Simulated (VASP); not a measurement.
## NiSeO: single point with r2SCAN

NiSeO, a slab with vacuum:

```
CELL_PARAMETERS angstrom
3.14206 0.00000 0.00000
-1.57103 2.72111 0.00000
0.00000 0.00000 28.91779
ATOMIC_POSITIONS crystal
Ni 0.00000 0.00000 0.31737
O 0.33333 0.66667 0.34655
Se 0.66667 0.33333 0.26976
```

```json
{
  "Program": "VASP 6.6.1",
  "Task": "single point",
  "Functional": "r2SCAN",
  "Potentials or basis": "VASP PAW PBE potentials, release 64 (Ni, O, Se)",
  "Cutoff": "520 eV",
  "k mesh": "12 × 12 × 1",
  "Occupations": "fermi-dirac, width 0.02 eV",
  "Spin": "no spin polarisation",
  "Dipole correction": "yes",
  "Further INCAR settings": "ALGO = Normal; EDIFF = 1e-07; NBANDS = 18"
}
```

```json
{
  "Largest force": "0.070 eV/Å",
  "Band gap on the k mesh": "0.04 eV (least direct gap 0.83 eV)"
}
```

Forces in eV/Å, atoms in the order of the input:
```
Ni   0.000  0.000  0.070
O    0.000  0.000 -0.005
Se   0.000  0.000 -0.065
```

Levels at points of the mesh, in eV from the valence-band top:
```
           k point  band 8  band 9  band 10  band 11  band 12  band 13  band 14  band 15
(0.00, 0.00, 0.00)   -2.34   -0.36     0.00     0.00     2.69     2.69     4.74     5.38
(0.50, 0.00, 0.00)   -2.56   -1.87    -1.76    -0.95     1.32     1.95     6.16     7.67
```

Wall time 7 min on 1 thread of Intel(R) Xeon(R) Platinum 8259CL CPU @ 2.50GHz (Skylake/Cascade Lake) (shared host), peak memory 0.43 GiB.

Caveat: semilocal functionals underestimate gaps, and a narrow one can read as zero; the PAW data sets were made with another functional, which shifts forces and pressure a little; the run has no spin polarisation. Spin polarisation is off, so any magnetic state and its effect on volume and gap are missing.
